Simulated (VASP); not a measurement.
# Sn (P6_3/mmc) in VASP: a series of runs, part 2 of 2

VASP 6.6.1. Earlier steps stand in the parts before.

### Step 5. Single point, RPBE (28.69 Å³/atom)

This run uses another cell than the first one, of 28.69 Å³/atom.

Contents of INCAR:

```
SYSTEM = Sn
PREC     = Accurate       ! precision mode
ENCUT    = 520            ! plane-wave cutoff, eV
EDIFF    = 1E-6           ! SCF threshold, eV
ISMEAR   = -1             ! smearing method
SIGMA    = 0.1            ! smearing width, eV
LREAL    = .FALSE.        ! projectors in reciprocal space
LASPH    = .TRUE.         ! aspherical terms in the spheres
NELM     = 80             ! most SCF steps
ALGO     = Normal         ! electronic algorithm
ISIF     = 2              ! what is computed and relaxed
LWAVE    = .FALSE.        ! write WAVECAR
LCHARG   = .TRUE.         ! write CHGCAR
GGA      = RP             ! functional
LELF     = .TRUE.         ! ELF
LVHAR    = .TRUE.       
NBANDS   = 36             ! bands
```

Contents of KPOINTS:

```
regular mesh
0
G
  12 12 4
  0 0 0
```

Contents of POSCAR:

```
Sn
1.0
    3.4241921244      0.0000000000      0.0000000000
   -1.7120960622      2.9654373671      0.0000000000
    0.0000000000      0.0000000000     11.3027229530
Sn
4
Direct
    0.0000000000      0.0000000000      1.0000000000
    0.0000000000      0.0000000000      0.5000000000
    0.3333333333      0.6666666667      0.2500000000
    0.6666666667      0.3333333333      0.7500000000
```

Potentials or basis: VASP PAW PBE potentials, release 64 (Sn_d).

On the command line:

```console
> cat potpaw_PBE.64/Sn_d/POTCAR > POTCAR
> mpirun -np 1 vasp_std > vasp.out
```

OUTCAR:

```text
SYSTEM = Sn
   PREC = Accurate
   ENCUT = 520
   EDIFF = 1E-6
   ISMEAR = -1
   LREAL = .FALSE.
   LASPH = .TRUE.
   NELM = 80
   ISIF = 2
   GGA = RP

 ion  position               nearest neighbor table
   1  0.000  0.000  0.000-   3 3.45   4 3.45   3 3.45   4 3.45   4 3.45   3 3.45
   2  0.000  0.000  0.500-   3 3.45   4 3.45   3 3.45   4 3.45   4 3.45   3 3.45
   3  0.333  0.667  0.250-   1 3.45   2 3.45   1 3.45   2 3.45   1 3.45   2 3.45
   4  0.667  0.333  0.750-   1 3.45   2 3.45   1 3.45   2 3.45   1 3.45   2 3.45

  LATTYP: Found a hexagonal cell.
 ALAT       =     3.4241921244
 C/A-ratio  =     3.3008436859

  Lattice vectors:

 A1 = (   3.4241921244,   0.0000000000,   0.0000000000)
 A2 = (  -1.7120960622,   2.9654373671,   0.0000000000)
 A3 = (   0.0000000000,   0.0000000000,  11.3027229530)

Analysis of symmetry for initial positions (statically):
=====================================================================
 Subroutine PRICEL returns:
 Original cell was already a primitive cell.

 Routine SETGRP: Setting up the symmetry group for a
 hexagonal supercell.

 Subroutine GETGRP returns: Found 24 space group operations
 (whereof 12 operations were pure point group operations)
[... 171 lines left out ...]

 val. band max:        7.5938868610   @ k =   0.3333   0.1667   0.5000
 cond. band min:       7.6082372564   @ k =   0.2500   0.2500   0.0000
 fundamental gap:      0.0143503954
 Fermi energy:         7.5956595864

 k-point     1 :       0.0000    0.0000    0.0000
  band No.  band energies     occupation
      1     -14.0065      2.00000
      2     -14.0046      2.00000
      3     -13.9993      2.00000
      4     -13.9993      2.00000
      5     -13.9965      2.00000
      6     -13.9965      2.00000
[... 925 lines left out ...]
     35      12.1631      0.00000
     36      13.3866      0.00000

 [... further k-points ...]

------------------------ aborting loop because EDIFF is reached ----------------------------------------

  FORCE on cell =-STRESS in cart. coord.  units (eV):
  Direction    XX          YY          ZZ          XY          YZ          ZX
  --------------------------------------------------------------------------------------
  -------------------------------------------------------------------------------------
  Total        0.1427985      0.1427985      0.0440143      0.0000000      0.0000000      0.0000000
  in kB        1.9934449      1.9934449      0.6144327      0.0000000      0.0000000      0.0000000
  external PRESSURE =       1.5337742 kB  Pullay stress =       0.0000000 kB

 VOLUME and BASIS-vectors are now :
 -----------------------------------------------------------------------------
  energy-cutoff  :      520.00
  volume of cell :      114.77
      direct lattice vectors                 reciprocal lattice vectors
     3.424192124  0.000000000  0.000000000     0.292039688  0.168609193  0.000000000
    -1.712096062  2.965437367  0.000000000     0.000000000  0.337218385  0.000000000
     0.000000000  0.000000000 11.302722953     0.000000000  0.000000000  0.088474256

 POSITION                                       TOTAL-FORCE (eV/Angst)
 -----------------------------------------------------------------------------------
      0.00000      0.00000      0.00000        -0.000000      0.000000      0.000000
      0.00000      0.00000      5.65136        -0.000000      0.000000      0.000000
     -0.00000      1.97696      2.82568        -0.000000     -0.000000      0.000000
      1.71210      0.98848      8.47704         0.000000      0.000000     -0.000000
 -----------------------------------------------------------------------------------
    total drift:                                0.000000     -0.000000      0.000000

  FREE ENERGIE OF THE ION-ELECTRON SYSTEM (eV)
  ---------------------------------------------------
  free  energy   TOTEN  =       -13.7053621579 eV

  energy  without entropy=      -13.6206636989  energy(sigma->0) =      -13.66301293
```

Wall time 2.1 min (1 thread of AMD EPYC 9R45 (Zen 5), shared host); peak memory 0.31 GiB.

Results:

```yaml
Free_energy: -13.7054 eV
Pressure: 0.2 GPa
Band_gap_on_the_k_mesh: zero (bands 28 and 29 overlap by 8.00 eV)
```

Stress tensor (GPa, compression positive):
```
0.20 0.00 0.00
0.00 0.20 0.00
0.00 0.00 0.06
```

Levels at points of the mesh, in eV from the Fermi level:
```csv
k point,band 24,band 25,band 26,band 27,band 28,band 29,band 30,band 31,band 32,band 33
"(0.00, 0.00, 0.00)",-6.76,-4.37,0.80,0.81,5.62,5.62,6.32,6.32,6.43,6.43
"(0.50, 0.00, 0.00)",-5.27,-4.14,-3.86,-2.06,-1.67,-0.26,0.54,2.12,3.37,3.38
"(0.00, 0.00, 0.50)",-8.05,-2.46,-2.46,4.54,4.54,5.83,5.83,5.83,5.83,7.01
"(0.50, 0.00, 0.50)",-5.70,-3.37,-3.37,-2.82,-2.82,1.30,1.30,2.44,2.44,2.67
```

Caveat: the PAW data sets were made with another functional, which shifts forces and pressure a little; spin-orbit coupling is left out, which moves the levels of the heavy elements.

### Step 6. Summary

```csv
cell,gap on the mesh (eV),pressure (GPa)
"a = 3.281, b = 3.281, c = 10.831 Å, angles 90.0, 90.0, 120.0°, 4 atoms",none,7.5
"a = 3.330, b = 3.330, c = 10.993 Å, angles 90.0, 90.0, 120.0°, 4 atoms",none,4.5
"a = 3.378, b = 3.378, c = 11.150 Å, angles 90.0, 90.0, 120.0°, 4 atoms",none,2.1
"a = 3.424, b = 3.424, c = 11.303 Å, angles 90.0, 90.0, 120.0°, 4 atoms",none,0.2
```

Alike in all rows: task single point; level RPBE; potentials or basis VASP PAW PBE potentials, release 64 (Sn_d); no spin polarisation; k mesh 12 × 12 × 4; cutoff (eV) 520; smearing fermi-dirac 0.1 eV.

Caveats: the PAW data sets were made with another functional, which shifts forces and pressure a little; spin-orbit coupling is left out, which moves the levels of the heavy elements; the cell stands under pressure (at least some runs).

Total energies depend on the potentials used, so only differences within one code and one set of settings carry meaning.

The gap in the log of VASP goes by the Fermi energy; the results here count the filled bands.